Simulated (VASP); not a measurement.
# LaReN3 (Pm-3m) in VASP: notebook

The runs below take LaReN3 through single point, relaxation of cell and atoms, with LDA.

All numbers are computed with VASP 6.6.1; they aren't measurements. Logs are shortened: lines on timing, memory, paths and dates and some standing lists are left out, and cuts for length are marked.

## (1) The cell of the first run

Symmetry: Pm-3m, No. 221, cubic system. The conventional cell has a = 3.899 Å, b = 3.899 Å, c = 3.899 Å, α = 90.00°, β = 90.00°, γ = 90.00°. La (site symmetry m-3m) has 12 N at 2.76 Å and 8 Re at 3.38 Å within 3.6 Å. Re (site symmetry m-3m) has 6 N at 1.95 Å within 2.6 Å. Within 2.6 Å of N (site symmetry 4/mmm) lie 2 Re at 1.95 Å.

## (2) Single point, LDA

File INCAR:

```
PREC     = Accurate       # precision mode
ENCUT    = 600            # plane-wave cutoff, eV
EDIFF    = 1E-6           # SCF threshold, eV
ISMEAR   = -1             # smearing method
SIGMA    = 0.1            # smearing width, eV
LREAL    = False          # projectors in reciprocal space
LASPH    = True           # aspherical terms in the spheres
NELM     = 200            # most SCF steps
ALGO     = Normal         # electronic algorithm
ISIF     = 2              # what is computed and relaxed
LWAVE    = False          # write WAVECAR
LCHARG   = False          # write CHGCAR
GGA      = CA             # functional
NBANDS   = 24             # bands
GGA_COMPAT= False        
LMAXMIX  = 6              # l up to which the mixer works
```

File KPOINTS:

```
regular mesh
0
Gamma
  7 7 7
```

File POSCAR:

```
LaReN3
1.0
    3.8990651049      0.0000000000      0.0000000000
    0.0000000000      3.8990651049      0.0000000000
    0.0000000000      0.0000000000      3.8990651049
La Re N
1 1 3
Direct
    0.0000000000      0.0000000000      0.0000000000
    0.5000000000      0.5000000000      0.5000000000
    0.0000000000      0.5000000000      0.5000000000
    0.5000000000      0.0000000000      0.5000000000
    0.5000000000      0.5000000000      0.0000000000
```

Potentials or basis: VASP PAW LDA potentials, release 64 (La, Re, N).

On the command line:

```sh
$ cat potpaw_LDA.64/La/POTCAR potpaw_LDA.64/Re/POTCAR potpaw_LDA.64/N/POTCAR > POTCAR
$ mpirun -np 1 vasp_std > vasp.out
```

OUTCAR:

```text
PREC = Accurate
   ENCUT = 600
   EDIFF = 1E-6
   ISMEAR = -1
   LREAL = False
   LASPH = True
   NELM = 200
   ISIF = 2
   GGA = CA

 ion  position               nearest neighbor table
   1  0.000  0.000  0.000-   2 3.38   2 3.38   2 3.38   2 3.38   2 3.38   2 3.38   2 3.38   2 3.38

   2  0.500  0.500  0.500-   3 1.95   4 1.95   5 1.95   5 1.95   4 1.95   3 1.95   1 3.38   1 3.38
                             1 3.38   1 3.38   1 3.38   1 3.38   1 3.38   1 3.38
   3  0.000  0.500  0.500-   2 1.95   2 1.95
   4  0.500  0.000  0.500-   2 1.95   2 1.95
   5  0.500  0.500  0.000-   2 1.95   2 1.95

  LATTYP: Found a simple cubic cell.
 ALAT       =     3.8990651049

  Lattice vectors:

 A1 = (   3.8990651049,   0.0000000000,   0.0000000000)
 A2 = (   0.0000000000,   3.8990651049,   0.0000000000)
 A3 = (   0.0000000000,   0.0000000000,   3.8990651049)

Analysis of symmetry for initial positions (statically):
=====================================================================
 Subroutine PRICEL returns:
 Original cell was already a primitive cell.

 Routine SETGRP: Setting up the symmetry group for a
 simple cubic supercell.

 Subroutine GETGRP returns: Found 48 space group operations
 (whereof 48 operations were pure point group operations)
 out of a pool of 48 trial point group operations.

The static configuration has the point symmetry O_h .

Analysis of symmetry for dynamics (positions and initial velocities):
=====================================================================
 Subroutine PRICEL returns:
 Original cell was already a primitive cell.

 Routine SETGRP: Setting up the symmetry group for a
 simple cubic supercell.

 Subroutine GETGRP returns: Found 48 space group operations
 (whereof 48 operations were pure point group operations)
 out of a pool of 48 trial point group operations.

The dynamic configuration has the point symmetry O_h .

 Subroutine INISYM returns: Found 48 space group operations
 (whereof 48 operations are pure point group operations),
 and found     1 'primitive' translations

----------------------------------------------------------------------------------------

                                     Primitive cell

  volume of cell :      59.2764

  direct lattice vectors                    reciprocal lattice vectors
     3.899065105  0.000000000  0.000000000     0.256471737  0.000000000  0.000000000
     0.000000000  3.899065105  0.000000000     0.000000000  0.256471737  0.000000000
     0.000000000  0.000000000  3.899065105     0.000000000  0.000000000  0.256471737

  length of vectors
     3.899065105  3.899065105  3.899065105     0.256471737  0.256471737  0.256471737

  position of ions in fractional coordinates (direct lattice)
     0.000000000  0.000000000  0.000000000
     0.500000000  0.500000000  0.500000000
     0.000000000  0.500000000  0.500000000
     0.500000000  0.000000000  0.500000000
     0.500000000  0.500000000  0.000000000

  ion indices of the primitive-cell ions
   primitive index   ion index
                 1           1
                 2           2
                 3           3
                 4           4
                 5           5

----------------------------------------------------------------------------------------

 KPOINTS: regular mesh

Automatic generation of k-mesh.
 Grid dimensions read from file:
 generate k-points for:    7    7    7

 Generating k-lattice:

  Cartesian coordinates                     Fractional coordinates (reciprocal lattice)
     0.036638820  0.000000000  0.000000000     0.142857143  0.000000000  0.000000000
     0.000000000  0.036638820  0.000000000     0.000000000  0.142857143  0.000000000
     0.000000000  0.000000000  0.036638820     0.000000000  0.000000000  0.142857143

  Length of vectors
     0.036638820  0.036638820  0.036638820

  Shift w.r.t. Gamma in fractional coordinates (k-lattice)
     0.000000000  0.000000000  0.000000000

 Subroutine IBZKPT returns following result:
 ===========================================

 Found     20 irreducible k-points:

 Following reciprocal coordinates:
            Coordinates               Weight
  0.000000  0.000000  0.000000      1.000000
  0.142857  0.000000  0.000000      6.000000
  0.285714  0.000000  0.000000      6.000000
  0.428571  0.000000  0.000000      6.000000
  0.142857  0.142857  0.000000     12.000000
  0.285714  0.142857  0.000000     24.000000
[... 12 lines left out ...]
  0.428571  0.428571  0.285714     24.000000
  0.428571  0.428571  0.428571      8.000000
   k-points           NKPTS =     20   k-points in BZ     NKDIM =     20   number of bands    NBANDS=     24
   number of dos      NEDOS =    301   number of ions     NIONS =      5
   total plane-waves  NPLWV =  32768
   dimension x,y,z NGX =    32 NGY =   32 NGZ =   32
   dimension x,y,z NGXF=    64 NGYF=   64 NGZF=   64
   ions per type =               1   1   3
   NGX,Y,Z   is equivalent  to a cutoff of  13.64, 13.64, 13.64 a.u.
   NGXF,Y,Z  is equivalent  to a cutoff of  27.29, 27.29, 27.29 a.u.
 SYSTEM =  unknown system
   PREC   = accura    normal or accurate (medium, high low for compatibility)
   ISTART =      0    job   : 0-new  1-cont  2-samecut
   ICHARG =      2    charge: 1-file 2-atom 10-const
   ISPIN  =      1    spin polarized calculation?
   LNONCOLLINEAR =      F non collinear calculations
   LSORBIT =      F    spin-orbit coupling
   LASPH  =      T    aspherical Exc in radial PAW
   ENCUT  =  600.0 eV  44.10 Ry    6.64 a.u.   7.79  7.79  7.79*2*pi/ulx,y,z
   NELM   =    200;   NELMIN=  2; NELMDL= -5     # of ELM steps
   EDIFF  = 0.1E-05   stopping-criterion for ELM
   LREAL  =      F    real-space projection
   EDIFFG = 0.1E-04   stopping-criterion for IOM
   NSW    =      0    number of steps for IOM
   IBRION =     -1    ionic relax: 0-MD 1-quasi-New 2-CG
   NFREE  =      0    steps in history (QN), initial steepest desc. (CG)
   ISIF   =      2    stress and relaxation
   ISYM   =      2    0-nonsym 1-usesym 2-fastsym
   POTIM  = 0.5000    time-step for ionic-motion
   TEBEG  =    0.0;   TEEND  =   0.0 temperature during run
   PSTRESS=    0.0 pullay stress
   NELECT =      33.0000    total number of electrons
   NUPDOWN=      -1.0000    fix difference up-down
   EMIN   =  10.00;   EMAX   =-10.00  energy-range for DOS
   EFERMI =   0.00;   METHOD = LEGACY
   ISMEAR =    -1;   SIGMA  =   0.10  broadening in eV -4-tet -1-fermi 0-gaus
   EFERMI_NEDOS =   21; number of points for ismear=-14 and -15
   IALGO  =     38    algorithm
   IMIX   =      4    mixing-type and parameters
     AMIX     =   0.40;   BMIX     =  1.00
     AMIX_MAG =   1.60;   BMIX_MAG =  1.00
  volume/ion in A,a.u.               =      11.86        80.00
  Fermi-wavevector in a.u.,A,eV,Ry     =   1.346746  2.544981 24.677220  1.813724
  Thomas-Fermi vector in A             =   2.474553
   LORBIT       =      0    0 simple, 1 ext, 2 COOP (PROOUT), +10 PAW based schemes
   GGA     = CA    functional components
   LHFCALC =     F    Hartree Fock is set to
   AEXX    =    0.0000 exact exchange contribution
   IVDW    =     0    specifies the selected vdW correction
   LEPSILON=     F    determine dielectric tensor
   LRPA    =     F    only Hartree local field effects (RPA)
 non-spin polarized calculation
  energy-cutoff  :      600.00
  volume of cell :       59.28
 maximum number of plane-waves:      1991
 NGX is ok and might be reduce to    32

 number of electron      33.0000006 magnetization

 Free energy of the ion-electron system (eV)
  ---------------------------------------------------
  ext. energy  EPLUGINS =         0.00000000
  ---------------------------------------------------
  free energy    TOTEN  =       -51.19260559 eV

  energy without entropy =      -51.16323368  energy(sigma->0) =      -51.17791964

 E-fermi :   9.2194     XC(G=0): -12.5657

 val. band max:        9.1270970741   @ k =   0.4286   0.1429   0.1429
 cond. band min:       9.8998074764   @ k =   0.2857   0.1429   0.0000
 fundamental gap:      0.7727104023
 Fermi energy:         9.2194017675

 k-point     1 :       0.0000    0.0000    0.0000
  band No.  band energies     occupation
      1     -22.5473      2.00000
      2      -6.8567      2.00000
      3      -6.2713      2.00000
      4      -6.2713      2.00000
      5      -6.2713      2.00000
      6      -5.3498      2.00000
[... 16 lines left out ...]
     23      12.5134      0.00000
     24      12.5134      0.00000

 k-point     2 :       0.1429    0.0000    0.0000
  band No.  band energies     occupation
      1     -22.5345      2.00000
      2      -7.4132      2.00000
      3      -6.2535      2.00000
      4      -6.2535      2.00000
      5      -5.8833      2.00000
      6      -5.3291      2.00000
[... 16 lines left out ...]
     23      12.4772      0.00000
     24      12.4773      0.00000

 k-point     3 :       0.2857    0.0000    0.0000
  band No.  band energies     occupation
      1     -22.5053      2.00000
      2      -8.0911      2.00000
      3      -6.2131      2.00000
      4      -6.2131      2.00000
      5      -5.2817      2.00000
      6      -5.2015      2.00000
[... 16 lines left out ...]
     23      12.4223      0.00000
     24      12.4223      0.00000
[... 406 lines left out ...]
 k-point    19 :       0.4286    0.4286    0.2857
  band No.  band energies     occupation
      1     -22.3971      2.00000
      2      -7.2128      2.00000
      3      -7.1051      2.00000
      4      -6.6235      2.00000
      5      -4.9499      2.00000
      6      -3.8813      2.00000
[... 16 lines left out ...]
     23      12.4706      0.00000
     24      12.5000      0.00000

 k-point    20 :       0.4286    0.4286    0.4286
  band No.  band energies     occupation
      1     -22.3787      2.00000
      2      -6.9900      2.00000
      3      -6.8986      2.00000
      4      -6.8986      2.00000
      5      -4.2891      2.00000
      6      -4.2891      2.00000
[... 16 lines left out ...]
     23      12.7524      0.00000
     24      12.7610      0.00000

------------------------ aborting loop because EDIFF is reached ----------------------------------------

  FORCE on cell =-STRESS in cart. coord.  units (eV):
  Direction    XX          YY          ZZ          XY          YZ          ZX
  --------------------------------------------------------------------------------------
  -------------------------------------------------------------------------------------
  Total        1.1849715      1.1849715      1.1849715     -0.0000000     -0.0000000     -0.0000000
  in kB       32.0285328     32.0285328     32.0285328     -0.0000000     -0.0000000     -0.0000000
  external PRESSURE =      32.0285328 kB  Pullay stress =       0.0000000 kB

 VOLUME and BASIS-vectors are now :
 -----------------------------------------------------------------------------
  energy-cutoff  :      600.00
  volume of cell :       59.28
      direct lattice vectors                 reciprocal lattice vectors
     3.899065105  0.000000000  0.000000000     0.256471737  0.000000000  0.000000000
     0.000000000  3.899065105  0.000000000     0.000000000  0.256471737  0.000000000
     0.000000000  0.000000000  3.899065105     0.000000000  0.000000000  0.256471737

 POSITION                                       TOTAL-FORCE (eV/Angst)
 -----------------------------------------------------------------------------------
      0.00000      0.00000      0.00000         0.000000      0.000000      0.000000
      1.94953      1.94953      1.94953         0.000000      0.000000      0.000000
      0.00000      1.94953      1.94953         0.000000      0.000000      0.000000
      1.94953      0.00000      1.94953         0.000000      0.000000      0.000000
      1.94953      1.94953      0.00000         0.000000      0.000000      0.000000
 -----------------------------------------------------------------------------------
    total drift:                                0.000000     -0.000000     -0.000000

  FREE ENERGIE OF THE ION-ELECTRON SYSTEM (eV)
  ---------------------------------------------------
  free  energy   TOTEN  =       -51.1926055935 eV

  energy  without entropy=      -51.1632336827  energy(sigma->0) =      -51.17791964
```

Wall time 29 s (1 thread of Intel Xeon 8481C, shared host); peak memory 0.19 GiB.

What came out:

```yaml
Free_energy: -51.1926 eV
Pressure: 3.2 GPa
Band_gap_on_the_k_mesh: zero (an odd number of electrons rules out a gap without spin polarisation)
```

Caveat: the cell stands under pressure; spin-orbit coupling is left out, which moves the levels of the heavy elements; an odd number of electrons without spin polarisation forces a metal; a magnetic or distorted state may lie lower.

## (3) Single point, LDA

This run uses another cell than the first one, of 11.77 Å³/atom.

File INCAR:

```
SYSTEM = LaReN3
PREC = Accurate
ENCUT = 600
EDIFF = 1E-6
ISMEAR = -1
SIGMA = 0.1
LREAL = .False.
LASPH = .True.
NELM = 200
ALGO = Normal
ISIF = 2
LWAVE = .False.
LCHARG = .False.
GGA = CA
NBANDS = 24
GGA_COMPAT = .False.
LMAXMIX = 6
```

File KPOINTS:

```
Automatic mesh
0
Gamma
  7 7 7
  0 0 0
```

POSCAR, as its differences from that of step 2:

```diff
@@ -2,5 +2,5 @@
 1.0
-    3.8990651049      0.0000000000      0.0000000000
-    0.0000000000      3.8990651049      0.0000000000
-    0.0000000000      0.0000000000      3.8990651049
+    3.8902145625      0.0000000000      0.0000000000
+    0.0000000000      3.8902145625      0.0000000000
+    0.0000000000      0.0000000000      3.8902145625
 La Re N
```

Potentials or basis: VASP PAW LDA potentials, release 64 (La, Re, N).

On the command line:

```sh
$ cat potpaw_LDA.64/La/POTCAR potpaw_LDA.64/Re/POTCAR potpaw_LDA.64/N/POTCAR > POTCAR
$ mpirun -np 1 vasp_std > vasp.out
```

Run time: 41 s. Hardware: 1 thread of Intel Xeon 8481C, shared host; peak memory 0.19 GiB.

The run converged. Its results:

- Free energy: -51.1815 eV
- Pressure: 5.3 GPa
- Band gap on the k mesh: zero (an odd number of electrons rules out a gap without spin polarisation)

Levels at points of the mesh, in eV from the Fermi level:
| k point | band 12 | band 13 | band 14 | band 15 | band 16 | band 17 | band 18 | band 19 | band 20 | band 21 |
| --- | --- | --- | --- | --- | --- | --- | --- | --- | --- | --- |
| (0.00, 0.00, 0.00) | -2.48 | -2.48 | -2.23 | -2.23 | -2.23 | -0.44 | -0.44 | -0.44 | 1.34 | 1.34 |

Caveat: the cell stands under pressure; spin-orbit coupling is left out, which moves the levels of the heavy elements; an odd number of electrons without spin polarisation forces a metal; a magnetic or distorted state may lie lower.

[end of part 1 of 2]

The gap in the log of VASP goes by the Fermi energy; the results here count the filled bands.